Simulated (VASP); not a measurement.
# K (P4/mmm) in VASP: single point with PBEsol

Aim: the single point of K with PBEsol.

All numbers are computed with VASP 6.6.1; they aren't measurements. Logs are shortened: lines on timing, memory, paths and dates and some standing lists are left out, and cuts for length are marked.

## 1. The cell of the first run

It takes space group P4/mmm (No. 123, tetragonal). Conventional cell: a = 4.386 Å, b = 4.386 Å, c = 4.774 Å, α = 90.00°, β = 90.00°, γ = 90.00°. Within 5.8 Å of K (site symmetry 4/mmm) lie 6 K at 4.39 to 4.77 Å.

## 2. Single point, PBEsol (strained)

File INCAR:

```
SYSTEM = K
PREC     = Accurate       ! precision mode
ENCUT    = 500            ! plane-wave cutoff, eV
EDIFF    = 1E-6           ! SCF threshold, eV
ISMEAR   = 0              ! smearing method
SIGMA    = 0.1            ! smearing width, eV
LREAL    = .FALSE.        ! projectors in reciprocal space
LASPH    = .TRUE.         ! aspherical terms in the spheres
NELM     = 120            ! most SCF steps
ALGO     = Normal         ! electronic algorithm
ISIF     = 2              ! what is computed and relaxed
LWAVE    = .FALSE.        ! write WAVECAR
LCHARG   = .TRUE.         ! write CHGCAR
GGA      = PS             ! functional
LELF     = .TRUE.         ! ELF
LVHAR    = .TRUE.       
NBANDS   = 10             ! bands
GGA_COMPAT= .FALSE.
```

File KPOINTS:

```
Automatic mesh
0
G
  8 8 8
  0 0 0
```

File POSCAR:

```
K
1.0
    4.7741134659      0.0000000000      0.0000000000
    0.0000000000      4.3861739118      0.0000000000
    0.0000000000      0.0000000000      4.3861739118
K
1
Direct
    0.0000000000      0.0000000000      0.0000000000
```

Potentials or basis: VASP PAW PBE potentials, release 64 (K_sv).

The run is started by

```console
cat potpaw_PBE.64/K_sv/POTCAR > POTCAR
mpirun -np 1 vasp_std > vasp.out
```

OUTCAR:

```text
SYSTEM = K
   PREC = Accurate
   ENCUT = 500
   EDIFF = 1E-6
   ISMEAR = 0
   LREAL = .FALSE.
   LASPH = .TRUE.
   NELM = 120
   ISIF = 2
   GGA = PS

 ion  position               nearest neighbor table
   1  0.000  0.000  0.000-

  LATTYP: Found a simple tetragonal cell.
 ALAT       =     4.3861739118
 C/A-ratio  =     1.0884460037

  Lattice vectors:

 A1 = (   0.0000000000,   4.3861739118,   0.0000000000)
 A2 = (   0.0000000000,   0.0000000000,   4.3861739118)
 A3 = (   4.7741134659,   0.0000000000,   0.0000000000)

Analysis of symmetry for initial positions (statically):
=====================================================================
 Subroutine PRICEL returns:
 Original cell was already a primitive cell.

 Routine SETGRP: Setting up the symmetry group for a
 simple tetragonal supercell.

 Subroutine GETGRP returns: Found 16 space group operations
 (whereof 16 operations were pure point group operations)
 out of a pool of 16 trial point group operations.

The static configuration has the point symmetry D_4h.

Analysis of symmetry for dynamics (positions and initial velocities):
=====================================================================
 Subroutine PRICEL returns:
 Original cell was already a primitive cell.

 Routine SETGRP: Setting up the symmetry group for a
 simple tetragonal supercell.

 Subroutine GETGRP returns: Found 16 space group operations
 (whereof 16 operations were pure point group operations)
 out of a pool of 16 trial point group operations.

The dynamic configuration has the point symmetry D_4h.

 Subroutine INISYM returns: Found 16 space group operations
 (whereof 16 operations are pure point group operations),
 and found     1 'primitive' translations

----------------------------------------------------------------------------------------

                                     Primitive cell

  volume of cell :      91.8469

  direct lattice vectors                    reciprocal lattice vectors
     4.774113466  0.000000000  0.000000000     0.209462973  0.000000000  0.000000000
     0.000000000  4.386173912  0.000000000     0.000000000  0.227989136  0.000000000
     0.000000000  0.000000000  4.386173912     0.000000000  0.000000000  0.227989136

  length of vectors
     4.774113466  4.386173912  4.386173912     0.209462973  0.227989136  0.227989136

  position of ions in fractional coordinates (direct lattice)
     0.000000000  0.000000000  0.000000000

  ion indices of the primitive-cell ions
   primitive index   ion index
                 1           1

----------------------------------------------------------------------------------------

 KPOINTS: Automatic mesh

Automatic generation of k-mesh.
 Grid dimensions read from file:
 generate k-points for:    8    8    8

 Generating k-lattice:

  Cartesian coordinates                     Fractional coordinates (reciprocal lattice)
     0.026182872  0.000000000  0.000000000     0.125000000  0.000000000  0.000000000
     0.000000000  0.028498642  0.000000000     0.000000000  0.125000000  0.000000000
     0.000000000  0.000000000  0.028498642     0.000000000  0.000000000  0.125000000

  Length of vectors
     0.026182872  0.028498642  0.028498642

  Shift w.r.t. Gamma in fractional coordinates (k-lattice)
     0.000000000  0.000000000  0.000000000

 Subroutine IBZKPT returns following result:
 ===========================================

 Found     75 irreducible k-points:

 Following reciprocal coordinates:
            Coordinates               Weight
  0.000000  0.000000  0.000000      1.000000
  0.125000  0.000000  0.000000      2.000000
  0.250000  0.000000  0.000000      2.000000
  0.375000  0.000000  0.000000      2.000000
  0.500000  0.000000  0.000000      1.000000
  0.000000  0.125000  0.000000      4.000000
[... 16 lines left out ...]
  0.250000  0.500000  0.000000      4.000000
  0.375000  0.500000  0.000000      4.000000
 [... further k-points ...]
   k-points           NKPTS =     75   k-points in BZ     NKDIM =     75   number of bands    NBANDS=     10
   number of dos      NEDOS =    301   number of ions     NIONS =      1
   total plane-waves  NPLWV =  36864
   dimension x,y,z NGX =    36 NGY =   32 NGZ =   32
   dimension x,y,z NGXF=    72 NGYF=   64 NGZF=   64
   ions per type =               1
   NGX,Y,Z   is equivalent  to a cutoff of  12.54, 12.13, 12.13 a.u.
   NGXF,Y,Z  is equivalent  to a cutoff of  25.07, 24.26, 24.26 a.u.
 SYSTEM =  K
   PREC   = accura    normal or accurate (medium, high low for compatibility)
   ISTART =      0    job   : 0-new  1-cont  2-samecut
   ICHARG =      2    charge: 1-file 2-atom 10-const
   ISPIN  =      1    spin polarized calculation?
   LNONCOLLINEAR =      F non collinear calculations
   LSORBIT =      F    spin-orbit coupling
   LASPH  =      T    aspherical Exc in radial PAW
   ENCUT  =  500.0 eV  36.75 Ry    6.06 a.u.   8.70  8.00  8.00*2*pi/ulx,y,z
   NELM   =    120;   NELMIN=  2; NELMDL= -5     # of ELM steps
   EDIFF  = 0.1E-05   stopping-criterion for ELM
   LREAL  =      F    real-space projection
   EDIFFG = 0.1E-04   stopping-criterion for IOM
   NSW    =      0    number of steps for IOM
   IBRION =     -1    ionic relax: 0-MD 1-quasi-New 2-CG
   NFREE  =      0    steps in history (QN), initial steepest desc. (CG)
   ISIF   =      2    stress and relaxation
   ISYM   =      2    0-nonsym 1-usesym 2-fastsym
   POTIM  = 0.5000    time-step for ionic-motion
   TEBEG  =    0.0;   TEEND  =   0.0 temperature during run
   PSTRESS=    0.0 pullay stress
   NELECT =       9.0000    total number of electrons
   NUPDOWN=      -1.0000    fix difference up-down
   EMIN   =  10.00;   EMAX   =-10.00  energy-range for DOS
   EFERMI =   0.00;   METHOD = LEGACY
   ISMEAR =     0;   SIGMA  =   0.10  broadening in eV -4-tet -1-fermi 0-gaus
   EFERMI_NEDOS =   21; number of points for ismear=-14 and -15
   IALGO  =     38    algorithm
   IMIX   =      4    mixing-type and parameters
     AMIX     =   0.40;   BMIX     =  1.00
     AMIX_MAG =   1.60;   BMIX_MAG =  1.00
  volume/ion in A,a.u.               =      91.85       619.81
  Fermi-wavevector in a.u.,A,eV,Ry     =   0.754746  1.426263  7.750445  0.569642
  Thomas-Fermi vector in A             =   1.852483
   LORBIT       =      0    0 simple, 1 ext, 2 COOP (PROOUT), +10 PAW based schemes
   GGA     = PS    functional components
   LHFCALC =     F    Hartree Fock is set to
   AEXX    =    0.0000 exact exchange contribution
   IVDW    =     0    specifies the selected vdW correction
   LEPSILON=     F    determine dielectric tensor
   LRPA    =     F    only Hartree local field effects (RPA)
 non-spin polarized calculation
 Gauss-broadening in eV      SIGMA  =   0.10
  energy-cutoff  :      500.00
  volume of cell :       91.85
 maximum number of plane-waves:      2384
 NGX is ok and might be reduce to    36

 number of electron       9.0000001 magnetization

 Free energy of the ion-electron system (eV)
  ---------------------------------------------------
  ext. energy  EPLUGINS =         0.00000000
  ---------------------------------------------------
  free energy    TOTEN  =        -1.00192206 eV

  energy without entropy =       -0.99962136  energy(sigma->0) =       -1.00077171

 E-fermi :  -0.5817     XC(G=0):  -5.1624

 val. band max:       -0.6160096134   @ k =   0.5000   0.1250   0.1250
 cond. band min:      -0.5018062117   @ k =   0.5000   0.0000   0.0000
 fundamental gap:      0.1142034017
 Fermi energy:        -0.5817284214

 k-point     1 :       0.0000    0.0000    0.0000
  band No.  band energies     occupation
      1     -32.8452      2.00000
      2     -16.3642      2.00000
      3     -16.3503      2.00000
      4     -16.3503      2.00000
      5      -2.4366      2.00000
      6       2.1424      0.00000
      7       2.3777      0.00000
      8       4.3798      0.00000
      9       5.2297      0.00000
     10       5.2372      0.00000

 k-point     2 :       0.1250    0.0000    0.0000
  band No.  band energies     occupation
      1     -32.8450      2.00000
      2     -16.3685      2.00000
      3     -16.3500      2.00000
      4     -16.3500      2.00000
      5      -2.3229      2.00000
      6       1.8430      0.00000
      7       2.4261      0.00000
      8       4.3212      0.00000
      9       4.8868      0.00000
     10       4.8868      0.00000

 k-point     3 :       0.2500    0.0000    0.0000
  band No.  band energies     occupation
      1     -32.8447      2.00000
      2     -16.3791      2.00000
      3     -16.3492      2.00000
      4     -16.3492      2.00000
      5      -1.9887      2.00000
      6       1.0799      0.00000
      7       2.5528      0.00000
      8       4.5039      0.00000
      9       4.5091      0.00000
     10       4.5091      0.00000

 k-point     4 :       0.3750    0.0000    0.0000
  band No.  band energies     occupation
      1     -32.8443      2.00000
      2     -16.3895      2.00000
      3     -16.3484      2.00000
      4     -16.3484      2.00000
      5      -1.4572      2.00000
      6       0.1788      0.00000
      7       2.6970      0.00000
      8       4.2640      0.00000
      9       4.2640      0.00000
     10       4.9596      0.00000

 k-point     5 :       0.5000    0.0000    0.0000
  band No.  band energies     occupation
      1     -32.8442      2.00000
      2     -16.3939      2.00000
      3     -16.3481      2.00000
      4     -16.3481      2.00000
      5      -0.9136      2.00000
      6      -0.5018      0.25836
      7       2.7634      0.00000
      8       4.1795      0.00000
      9       4.1795      0.00000
     10       5.2723      0.00000

 k-point     6 :       0.0000    0.1250    0.0000
  band No.  band energies     occupation
      1     -32.8447      2.00000
      2     -16.3632      2.00000
      3     -16.3606      2.00000
      4     -16.3494      2.00000
      5      -2.2989      2.00000
      6       2.1407      0.00000
      7       2.3163      0.00000
      8       4.1644      0.00000
      9       4.9503      0.00000
     10       5.0242      0.00000
[... 183 lines left out ...]
 k-point    21 :       0.0000    0.5000    0.0000
  band No.  band energies     occupation
      1     -32.8419      2.00000
      2     -16.4202      2.00000
      3     -16.3578      2.00000
      4     -16.3444      2.00000
      5      -0.5005      0.25045
      6      -0.2936      0.00005
      7       2.8743      0.00000
      8       3.4900      0.00000
      9       4.0589      0.00000
     10       5.3996      0.00000

 k-point    22 :       0.1250    0.5000    0.0000
  band No.  band energies     occupation
      1     -32.8418      2.00000
      2     -16.4197      2.00000
      3     -16.3619      2.00000
      4     -16.3441      2.00000
      5      -0.3771      0.00380
      6      -0.2200      0.00000
      7       2.8265      0.00000
      8       3.1077      0.00000
      9       4.0948      0.00000
     10       5.2350      0.00000

 k-point    23 :       0.2500    0.5000    0.0000
  band No.  band energies     occupation
      1     -32.8414      2.00000
      2     -16.4185      2.00000
      3     -16.3719      2.00000
      4     -16.3434      2.00000
      5      -0.0180      0.00000
      6      -0.0011      0.00000
      7       2.3658      0.00000
      8       2.5768      0.00000
      9       4.1863      0.00000
     10       4.9287      0.00000

 k-point    24 :       0.3750    0.5000    0.0000
  band No.  band energies     occupation
      1     -32.8411      2.00000
      2     -16.4173      2.00000
      3     -16.3818      2.00000
      4     -16.3426      2.00000
      5       0.3501      0.00000
      6       0.5423      0.00000
      7       1.6341      0.00000
      8       2.0064      0.00000
      9       4.2859      0.00000
     10       4.6922      0.00000

 [... further k-points ...]

------------------------ aborting loop because EDIFF is reached ----------------------------------------

  FORCE on cell =-STRESS in cart. coord.  units (eV):
  Direction    XX          YY          ZZ          XY          YZ          ZX
  --------------------------------------------------------------------------------------
  -------------------------------------------------------------------------------------
  Total       -0.3770713     -0.1328381     -0.1328381      0.0000000      0.0000000      0.0000000
  in kB       -6.5776327     -2.3172288     -2.3172288      0.0000000      0.0000000      0.0000000
  external PRESSURE =      -3.7373635 kB  Pullay stress =       0.0000000 kB

 VOLUME and BASIS-vectors are now :
 -----------------------------------------------------------------------------
  energy-cutoff  :      500.00
  volume of cell :       91.85
      direct lattice vectors                 reciprocal lattice vectors
     4.774113466  0.000000000  0.000000000     0.209462973  0.000000000  0.000000000
     0.000000000  4.386173912  0.000000000     0.000000000  0.227989136  0.000000000
     0.000000000  0.000000000  4.386173912     0.000000000  0.000000000  0.227989136

 POSITION                                       TOTAL-FORCE (eV/Angst)
 -----------------------------------------------------------------------------------
      0.00000      0.00000      0.00000         0.000000      0.000000      0.000000
 -----------------------------------------------------------------------------------
    total drift:                                0.000000      0.000000     -0.000000

  FREE ENERGIE OF THE ION-ELECTRON SYSTEM (eV)
  ---------------------------------------------------
  free  energy   TOTEN  =        -1.0019220606 eV

  energy  without entropy=       -0.9996213643  energy(sigma->0) =       -1.00077171
```

Wall time 29 s (1 thread of Intel Xeon 8481C, shared host); peak memory 0.21 GiB.

Results:

```yaml
Free_energy: -1.0019 eV
Pressure: -0.4 GPa
Band_gap_on_the_k_mesh: zero (an odd number of electrons rules out a gap without spin polarisation)
```

Stress tensor (GPa, compression positive):
```
-0.66  0.00  0.00
 0.00 -0.23  0.00
 0.00  0.00 -0.23
```

Levels at points of the mesh, in eV from the Fermi level:
```tsv
k point	band 2	band 3	band 4	band 5	band 6	band 7
(0.00, 0.00, 0.00)	-15.78	-15.77	-15.77	-1.85	2.72	2.96
(0.50, 0.00, 0.00)	-15.81	-15.77	-15.77	-0.33	0.08	3.35
(0.00, 0.50, 0.00)	-15.84	-15.78	-15.76	0.08	0.29	3.46
(0.50, 0.50, 0.00)	-15.84	-15.80	-15.76	1.25	1.74	1.76
(0.00, 0.50, 0.50)	-15.83	-15.83	-15.77	1.29	2.16	2.17
(0.50, 0.50, 0.50)	-15.83	-15.83	-15.80	2.11	2.43	2.43
```

Caveat: the cell differs from its parent crystal (strained); the PAW data sets were made with another functional, which shifts forces and pressure a little.

The gap in the log of VASP goes by the Fermi energy; the results here count the filled bands.